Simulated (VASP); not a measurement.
Wanted: the native input for a VASP 6.6.1 run.

- Task: single point
- Functional: PBEsol
- Potentials or basis: VASP PAW PBE potentials, release 64 (As, La, N, Ni)
- Cutoff: 520 eV
- k mesh: 1 × 1 × 1
- Occupations: gaussian, width 0.05 eV
- Spin: no spin polarisation
- Dipole correction: no
- Further INCAR settings: LREAL = Auto; ALGO = Normal; EDIFF = 1e-06; NBANDS = 74

The structure of LaNi2AsN lies in POSCAR:

```
LaNi2AsN
1.0
    6.1786820414      0.0000000000      0.0000000000
    0.0000000000      6.1786820414      0.0000000000
    0.0000000000      0.0000000000      6.1786820414
As La N Ni
3 3 3 6
Direct
    0.7776984332      0.8701908015      0.5508189376
    0.6385388223      0.0776619554      0.0835430544
    0.7874269474      0.4178723226      0.3918338270
    0.1514129087      0.9360581682      0.2803894094
    0.0463069307      0.3491629204      0.8797275475
    0.3395518608      0.8319756124      0.7838643151
    0.2868997352      0.5935602394      0.1517810583
    0.6746195033      0.5745387169      0.8549464628
    0.2825041713      0.1973910618      0.5937249382
    0.5089753445      0.7013111858      0.3656365322
    0.5555807784      0.4380838643      0.0808476367
    0.5420167644      0.1228444606      0.4351173480
    0.8124470714      0.8234371812      0.9071362751
    0.5004046332      0.4135921263      0.6885904126
    0.2016785325      0.4137671004      0.3825799473
```

The input as run:

INCAR

```
  ALGO = Normal
  EDIFF = 1E-6
  ENCUT = 520
  GGA = PS
  ISIF = 2
  ISMEAR = 0
  LASPH = T
  LCHARG = F
  LREAL = Auto
  LWAVE = F
  NBANDS = 74
  NELM = 60
  PREC = Accurate
  SIGMA = 0.05
```

KPOINTS

```
k-points
0
Gamma
  1 1 1
```

Potentials or basis: VASP PAW PBE potentials, release 64 (As, La, N, Ni).

Launch:

```sh
$ cat potpaw_PBE.64/As/POTCAR potpaw_PBE.64/La/POTCAR potpaw_PBE.64/N/POTCAR potpaw_PBE.64/Ni/POTCAR > POTCAR
$ mpirun -np 1 vasp_gam > vasp.out
```

Results of the run:

| Item | Value |
| --- | --- |
| Pressure | 0.1 GPa |
| Largest force | 0.112 eV/Å |

Caveat: the k points lie up to 1.02 Å⁻¹ apart; the PAW data sets were made with another functional, which shifts forces and pressure a little; the run has no spin polarisation.

It took 59 s on 1 thread of Intel(R) Xeon(R) 6975P-C (Granite Rapids) (shared host), peak memory 0.32 GiB.
